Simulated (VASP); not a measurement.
# SiC in VASP: single point with PBE

Aim: the single point of SiC with PBE.

Program: VASP 6.6.1. These are calculated values, not measurements. Logs are shortened: lines on timing, memory, paths and dates and some standing lists are left out, and cuts for length are marked.

## (1) The cell of the first run

The cell holds a slab with vacuum, 12 atoms: a = 3.097 Å, b = 4.380 Å, c = 29.720 Å, α = 90.00°, β = 90.00°, γ = 90.00°.

## (2) Single point, PBE

Input file INCAR:

```
PREC     = Accurate       # precision mode
ENCUT    = 520            # plane-wave cutoff, eV
EDIFF    = 1E-6           # SCF threshold, eV
ISMEAR   = 0              # smearing method
SIGMA    = 0.03           # smearing width, eV
LREAL    = False          # projectors in reciprocal space
LASPH    = True           # aspherical terms in the spheres
NELM     = 120            # most SCF steps
ALGO     = Normal         # electronic algorithm
ISIF     = 2              # what is computed and relaxed
LWAVE    = False          # write WAVECAR
LCHARG   = False          # write CHGCAR
LDIPOL   = True         
IDIPOL   = 3            
DIPOL    = 0.5 0.5 0.500
GGA      = PE             # functional
NBANDS   = 36             # bands
GGA_COMPAT= False        
NELMDL   = -8
```

Input file KPOINTS:

```
regular mesh
0
Gamma
  8 6 1
```

Input file POSCAR:

```
SiC
1.0
    3.0969278783      0.0000000000      0.0000000000
    0.0000000000      4.3797173589      0.0000000000
    0.0000000000      0.0000000000     29.7199369041
Si C
6 6
Direct
    0.0000000000      0.0424823946      0.3782894696
    0.5000000000      0.4931358317      0.4199916152
    0.0000000000     -0.0048175877      0.4744612796
    0.5000000000      0.4951812006      0.5255381671
    0.0000000000     -0.0068668849      0.5800079626
    0.5000000000      0.5424801705      0.6217103932
    0.5000000000      0.2368465050      0.3701219163
    1.0000000000      0.7370619323      0.4213431351
    0.5000000000      0.2452957260      0.4738079519
    0.0000000000      0.7452949409      0.5261918095
    0.5000000000      0.2370605618      0.5786566823
    0.0000000000      0.7368452092      0.6298780837
```

Potentials or basis: VASP PAW PBE potentials, release 64 (Si, C).

Launch:

```console
$ cat potpaw_PBE.64/Si/POTCAR potpaw_PBE.64/C/POTCAR > POTCAR
$ mpirun -np 1 vasp_std > vasp.out
```

OUTCAR:

```text
PREC = Accurate
   ENCUT = 520
   EDIFF = 1E-6
   ISMEAR = 0
   LREAL = False
   LASPH = True
   NELM = 120
   ISIF = 2
   GGA = PE
   NELMDL = -8

 ion  position               nearest neighbor table
   1  0.000  0.042  0.378-   7 1.78   7 1.78   8 1.85   2 2.80   2 2.80   3 2.87   2 3.12   2 3.12

   2  0.500  0.493  0.420-   7 1.86   8 1.88   8 1.88   9 1.93   1 2.80   1 2.80   1 3.12   1 3.12
                             3 3.13   3 3.13   4 3.14   3 3.14   3 3.14
   3  0.000  0.995  0.474-  10 1.89   9 1.90   9 1.90   8 1.94   1 2.87   4 3.08   4 3.08   4 3.08
                             4 3.08   2 3.13   2 3.13   5 3.14   2 3.14   2 3.14
   4  0.500  0.495  0.526-   9 1.89  10 1.90  10 1.90  11 1.94   6 2.87   3 3.08   3 3.08   3 3.08
                             3 3.08   5 3.13   5 3.13   2 3.14   5 3.14   5 3.14
   5  0.000  0.993  0.580-  12 1.86  11 1.88  11 1.88  10 1.93   6 2.80   6 2.80   6 3.12   6 3.12
                             4 3.13   4 3.13   3 3.14   4 3.14   4 3.14
   6  0.500  0.542  0.622-  12 1.78  12 1.78  11 1.85   5 2.80   5 2.80   4 2.87   5 3.12   5 3.12

   7  0.500  0.237  0.370-   1 1.78   1 1.78   2 1.86
   8  0.000  0.737  0.421-   1 1.85   2 1.88   2 1.88   3 1.94
   9  0.500  0.245  0.474-   4 1.89   3 1.90   3 1.90   2 1.93
  10  0.000  0.745  0.526-   3 1.89   4 1.90   4 1.90   5 1.93
  11  0.500  0.237  0.579-   6 1.85   5 1.88   5 1.88   4 1.94
  12  0.000  0.737  0.630-   6 1.78   6 1.78   5 1.86

  LATTYP: Found a simple orthorhombic cell.
 ALAT       =     3.0969278783
 B/A-ratio  =     1.4142135468
 C/A-ratio  =     9.5965867053

  Lattice vectors:

 A1 = (   3.0969278783,   0.0000000000,   0.0000000000)
 A2 = (   0.0000000000,   4.3797173589,   0.0000000000)
 A3 = (   0.0000000000,   0.0000000000,  29.7199369041)

Analysis of symmetry for initial positions (statically):
=====================================================================
 Subroutine PRICEL returns:
 Original cell was already a primitive cell.

 Routine SETGRP: Setting up the symmetry group for a
 simple orthorhombic supercell.

 Subroutine GETGRP returns: Found  4 space group operations
 (whereof  2 operations were pure point group operations)
 out of a pool of  8 trial point group operations.

The static configuration has the point symmetry C_1h.
 The point group associated with its full space group is C_2v.

Analysis of symmetry for dynamics (positions and initial velocities):
=====================================================================
 Subroutine PRICEL returns:
 Original cell was already a primitive cell.

 Routine SETGRP: Setting up the symmetry group for a
 simple orthorhombic supercell.

[... 142 lines left out ...]
  Fermi-wavevector in a.u.,A,eV,Ry     =   0.805404  1.521992  8.825758  0.648675
  Thomas-Fermi vector in A             =   1.913642
   LORBIT       =      0    0 simple, 1 ext, 2 COOP (PROOUT), +10 PAW based schemes
   GGA     = PE    functional components
   LHFCALC =     F    Hartree Fock is set to
   AEXX    =    0.0000 exact exchange contribution
   IVDW    =     0    specifies the selected vdW correction
   LEPSILON=     F    determine dielectric tensor
   LRPA    =     F    only Hartree local field effects (RPA)
 non-spin polarized calculation
 Gauss-broadening in eV      SIGMA  =   0.03
  energy-cutoff  :      520.00
  volume of cell :      403.11
 maximum number of plane-waves:     10908
 NGX is ok and might be reduce to    24
   NGX = 11   NGY = 17   NGZ =111

 number of electron      47.9999996 magnetization

 dipolmoment           0.000000      0.000000      0.000188 electrons x Angstroem

 Free energy of the ion-electron system (eV)
  ---------------------------------------------------
  ext. energy  EPLUGINS =         0.00000000
  ---------------------------------------------------
  free energy    TOTEN  =       -85.45067865 eV

  energy without entropy =      -85.45067865  energy(sigma->0) =      -85.45067865

 E-fermi :  -1.0681     XC(G=0):  -4.1021

 val. band max:       -1.2074581701   @ k =   0.5000   0.5000   0.0000
 cond. band min:      -0.7578575786   @ k =   0.5000   0.0000   0.0000
 fundamental gap:      0.4496005916
 Fermi energy:        -1.0681086757

 k-point     1 :       0.0000    0.0000    0.0000
  band No.  band energies     occupation
      1     -16.7671      2.00000
      2     -16.0473      2.00000
      3     -14.6067      2.00000
      4     -12.9090      2.00000
      5     -12.0476      2.00000
      6     -11.9547      2.00000
[... 769 lines left out ...]
     35       5.6784      0.00000
     36       5.6789      0.00000

------------------------ aborting loop because EDIFF is reached ----------------------------------------

 vacuum level on the upper side and lower side of the slab       (xc-potential included)        -0.108        -0.110

  FORCE on cell =-STRESS in cart. coord.  units (eV):
  Direction    XX          YY          ZZ          XY          YZ          ZX
  --------------------------------------------------------------------------------------
  -------------------------------------------------------------------------------------
  Total        1.1871088      1.9847105     -0.0545778      0.0000000      0.0000000      0.0000000
  in kB        4.7181968      7.8882866     -0.2169210      0.0000000      0.0000000      0.0000000
  external PRESSURE =       4.1298541 kB  Pullay stress =       0.0000000 kB

 VOLUME and BASIS-vectors are now :
 -----------------------------------------------------------------------------
  energy-cutoff  :      520.00
  volume of cell :      403.11
      direct lattice vectors                 reciprocal lattice vectors
     3.096927878  0.000000000  0.000000000     0.322900642  0.000000000  0.000000000
     0.000000000  4.379717359  0.000000000     0.000000000  0.228325236  0.000000000
     0.000000000  0.000000000 29.719936904     0.000000000  0.000000000  0.033647447

 POSITION                                       TOTAL-FORCE (eV/Angst)
 -----------------------------------------------------------------------------------
      0.00000      0.18606     11.24274         0.000000      0.008680      0.009783
      1.54846      2.15980     12.48212         0.000000     -0.002002     -0.002119
      0.00000      4.35862     14.10096         0.000000      0.003663     -0.001958
      1.54846      2.16875     15.61896         0.000000      0.003663      0.001958
      0.00000      4.34964     17.23780         0.000000     -0.002002      0.002119
      1.54846      2.37591     18.47719         0.000000      0.008680     -0.009783
      1.54846      1.03732     11.00000         0.000000     -0.004140     -0.003713
      0.00000      3.22812     12.52229         0.000000     -0.004976     -0.003062
      1.54846      1.07433     14.08154         0.000000     -0.001225     -0.001312
      0.00000      3.26418     15.63839         0.000000     -0.001225      0.001312
      1.54846      1.03826     17.19764         0.000000     -0.004976      0.003062
      0.00000      3.22717     18.71994         0.000000     -0.004140      0.003713
 -----------------------------------------------------------------------------------
    total drift:                                0.000000     -0.006384      0.016780

  FREE ENERGIE OF THE ION-ELECTRON SYSTEM (eV)
  ---------------------------------------------------
  free  energy   TOTEN  =       -85.4506786489 eV

  energy  without entropy=      -85.4506786489  energy(sigma->0) =      -85.45067865

 vacuum level on the upper side and lower side of the slab         4.225         4.222
```

Run time: 12 min. Hardware: 1 thread of Oxide Virtual Turin-like, shared host; peak memory 0.53 GiB.

Results:

| Item | Value |
| --- | --- |
| Free energy | -85.4507 eV |
| Largest force | 0.013 eV/Å |
| Band gap on the k mesh | 0.45 eV (least direct gap 0.74 eV) |

Forces in eV/Å, atoms in the order of the input:
```
Si   0.000  0.009  0.010
Si   0.000 -0.002 -0.002
Si   0.000  0.004 -0.002
Si   0.000  0.004  0.002
Si   0.000 -0.002  0.002
Si   0.000  0.009 -0.010
C    0.000 -0.004 -0.004
C    0.000 -0.005 -0.003
C    0.000 -0.001 -0.001
C    0.000 -0.001  0.001
C    0.000 -0.005  0.003
C    0.000 -0.004  0.004
```

Levels at points of the mesh, in eV from the valence-band top:
```
           k point  band 21  band 22  band 23  band 24  band 25  band 26  band 27  band 28
(0.00, 0.00, 0.00)    -0.94    -0.59    -0.58    -0.21     1.51     2.47     2.82     3.23
(0.50, 0.00, 0.00)    -2.48    -2.48    -0.30    -0.30     0.45     0.45     2.31     2.31
(0.00, 0.50, 0.00)    -1.72    -1.72    -0.44    -0.43     2.33     2.34     3.98     3.99
(0.50, 0.50, 0.00)    -1.87    -1.87     0.00     0.00     1.74     1.74     4.52     4.52
```

Caveat: semilocal functionals underestimate gaps, and a narrow one can read as zero.
